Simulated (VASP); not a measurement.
## Li2O: single point with LDA

The system is Li2O.

```
CELL_PARAMETERS angstrom
0.00000 2.24674 2.24674
2.24674 0.00000 2.24674
2.24674 2.24674 0.00000
ATOMIC_POSITIONS crystal
Li 0.23438 0.25521 0.24479
Li 0.73438 0.75521 0.74479
O 0.01355 0.99548 0.00452
```

This cell differs from its parent crystal: atoms displaced along several vibrational modes.

```yaml
Program: VASP 6.6.1
Task: single point
Functional: LDA
Potentials_or_basis: VASP PAW LDA potentials, release 64 (Li_sv, O)
Cutoff: 750 eV
k_mesh: 10 × 10 × 10
Occupations: gaussian, width 0.05 eV
Spin: no spin polarisation
Dipole_correction: no
Further_INCAR_settings: ALGO = Normal; EDIFF = 1e-06; NBANDS = 13
```

The pressure is 0.3 GPa, the largest force is 0.630 eV/Å and the band gap on the k mesh is 4.92 eV (least direct gap 5.86 eV).

Forces on the atoms (eV/Å):
```
Li   0.049  0.280  0.144
Li  -0.049  0.280  0.144
O    0.000 -0.560 -0.289
```

Stress tensor (GPa, compression positive):
```
0.53 0.00 0.00
0.00 0.06 0.52
0.00 0.52 0.41
```

Levels at points of the mesh, in eV from the valence-band top:
| k point | band 3 | band 4 | band 5 | band 6 | band 7 | band 8 | band 9 | band 10 |
| --- | --- | --- | --- | --- | --- | --- | --- | --- |
| (0.00, 0.00, 0.00) | -15.24 | -0.04 | -0.03 | 0.00 | 5.86 | 12.05 | 12.10 | 12.11 |
| (0.50, 0.00, 0.00) | -15.02 | -3.02 | -0.53 | -0.51 | 9.60 | 10.49 | 12.21 | 12.22 |
| (0.00, 0.50, 0.00) | -15.02 | -3.02 | -0.53 | -0.51 | 9.61 | 10.45 | 12.22 | 12.23 |
| (0.50, 0.50, 0.00) | -14.99 | -1.67 | -1.58 | -1.57 | 4.94 | 13.75 | 14.07 | 15.55 |
| (0.00, 0.50, 0.50) | -14.99 | -1.66 | -1.58 | -1.55 | 4.92 | 13.72 | 14.05 | 15.57 |
| (0.50, 0.00, 0.50) | -14.98 | -1.69 | -1.60 | -1.60 | 4.98 | 13.96 | 14.05 | 15.50 |

It took 56 s on 1 thread of AMD EPYC 9R45 96-Core Processor (Zen 5), with other jobs on the host, peak memory 0.2 GiB.

Caveat: the cell differs from its parent crystal (atoms displaced along several vibrational modes). A k mesh can miss the band edges.
